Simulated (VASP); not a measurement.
## As: single point with PBE

As:

```
CELL_PARAMETERS angstrom
-2.58428 2.58428 1.36749
2.58428 -2.58428 1.36749
2.58428 2.58428 -1.36749
ATOMIC_POSITIONS crystal
As 0.62500 0.87500 0.75000
As 0.37500 0.12500 0.25000
```

| Property | Result |
| --- | --- |
| Program | VASP 6.6.1 |
| Task | single point |
| Functional | PBE |
| Potentials or basis | VASP PAW PBE potentials, release 64 (As) |
| Cutoff | 520 eV |
| k mesh | 17 × 17 × 17 |
| Occupations | fermi-dirac, width 0.1 eV |
| Spin | no spin polarisation |
| Dipole correction | no |
| k mesh for the DOS | 26 × 26 × 26 |
| Occupations for the DOS | tetrahedron |
| Further INCAR settings | ALGO = Normal; EDIFF = 1e-07 |

```
Valence electrons inside the program's atomic spheres : As 2.70
```

Levels at points of the mesh, in eV from the Fermi level:
| k point | band 2 | band 3 | band 4 | band 5 | band 6 | band 7 | band 8 | band 9 |
| --- | --- | --- | --- | --- | --- | --- | --- | --- |
| (0.00, 0.00, 0.00) | -8.11 | -4.47 | -4.47 | 2.22 | 4.58 | 4.58 | 5.58 | 5.77 |
| (0.50, 0.00, 0.00) | -8.87 | -5.44 | -4.19 | -3.30 | 0.97 | 1.08 | 2.68 | 7.01 |
| (0.50, 0.50, 0.00) | -13.23 | -1.71 | -1.71 | -0.80 | -0.80 | 5.32 | 5.32 | 9.99 |
| (0.50, 0.50, 0.50) | -12.06 | -7.56 | -7.56 | 4.28 | 4.28 | 7.27 | 7.27 | 12.74 |

Wall time 2.8 min on 1 thread of Intel(R) Xeon(R) 6975P-C (Granite Rapids) (shared host), peak memory 0.57 GiB.
